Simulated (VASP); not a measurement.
Wanted: the native input for a VASP 6.6.1 run.

```yaml
Task: single point
Functional: r2SCAN
Potentials_or_basis: VASP PAW PBE potentials, release 64 (Sn_d)
Cutoff: 520 eV
k_mesh: 12 × 12 × 12
Occupations: gaussian, width 0.15 eV
Spin: no spin polarisation
Dipole_correction: no
Further_INCAR_settings: ALGO = Normal; EDIFF = 1e-07; NBANDS = 21
```

The system is Sn.

```
CELL_PARAMETERS angstrom
0.00000 3.24560 2.88047
3.24560 0.00000 2.88047
3.24560 3.24560 0.00000
ATOMIC_POSITIONS crystal
Sn 0.50000 0.50000 0.50000
Sn 0.75000 0.75000 0.75000
```

This cell differs from its parent crystal: strain -0.1125 x Voigt [0, 0, 1, 0, 0, 0].

The input as run:

POSCAR

```
Sn
1.0
    0.0000000000      3.2456000000      2.8804700000
    3.2456000000      0.0000000000      2.8804700000
    3.2456000000      3.2456000000      0.0000000000
Sn
2
Direct
    0.5000000000      0.5000000000      0.5000000000
    0.7500000000      0.7500000000      0.7500000000
```

INCAR.step1

```
SYSTEM = Sn
PREC     = Accurate       ! precision mode
ENCUT    = 520            ! plane-wave cutoff, eV
ISMEAR   = 0              ! smearing method
SIGMA    = 0.15           ! smearing width, eV
LREAL    = .False.        ! projectors in reciprocal space
LASPH    = .True.         ! aspherical terms in the spheres
NELM     = 60             ! most SCF steps
NBANDS   = 21             ! bands
GGA      = PE             ! functional
ALGO     = Normal         ! electronic algorithm
EDIFF    = 1E-4           ! SCF threshold, eV
LWAVE    = .True.         ! write WAVECAR
LCHARG   = .False.        ! write CHGCAR
```

INCAR.step2

```
SYSTEM = Sn
PREC     = Accurate       ! precision mode
ENCUT    = 520            ! plane-wave cutoff, eV
EDIFF    = 1E-7           ! SCF threshold, eV
ISMEAR   = 0              ! smearing method
SIGMA    = 0.15           ! smearing width, eV
LREAL    = .False.        ! projectors in reciprocal space
LASPH    = .True.         ! aspherical terms in the spheres
NELM     = 60             ! most SCF steps
ALGO     = Normal         ! electronic algorithm
ISIF     = 2              ! what is computed and relaxed
LWAVE    = .False.        ! write WAVECAR
LCHARG   = .True.         ! write CHGCAR
METAGGA  = R2SCAN         ! meta-GGA
LMIXTAU  = .True.       
LELF     = .True.         ! ELF
LVHAR    = .True.       
NBANDS   = 21             ! bands
ISTART   = 1
```

KPOINTS

```
Automatic mesh
0
Gamma
  12 12 12
  0 0 0
```

Potentials or basis: VASP PAW PBE potentials, release 64 (Sn_d).

Command:

```console
$ cat potpaw_PBE.64/Sn_d/POTCAR > POTCAR
$ cp INCAR.step1 INCAR
$ mpirun -np 1 vasp_std > vasp.out
$ cp INCAR.step2 INCAR
$ mpirun -np 1 vasp_std > vasp.out
```

It gave:

```
Pressure               : 9.2 GPa
Band gap on the k mesh : zero (bands 14 and 15 overlap by 0.53 eV)
```

Caveat: the cell differs from its parent crystal (strain -0.1125 x Voigt [0, 0, 1, 0, 0, 0]); the cell stands under pressure; the PAW data sets were made with another functional, which shifts forces and pressure a little; spin-orbit coupling is left out, which moves the levels of the heavy elements.

Run time: 21 min on 1 thread of Oxide Virtual Turin-like Processor (shared host), peak memory 0.27 GiB.
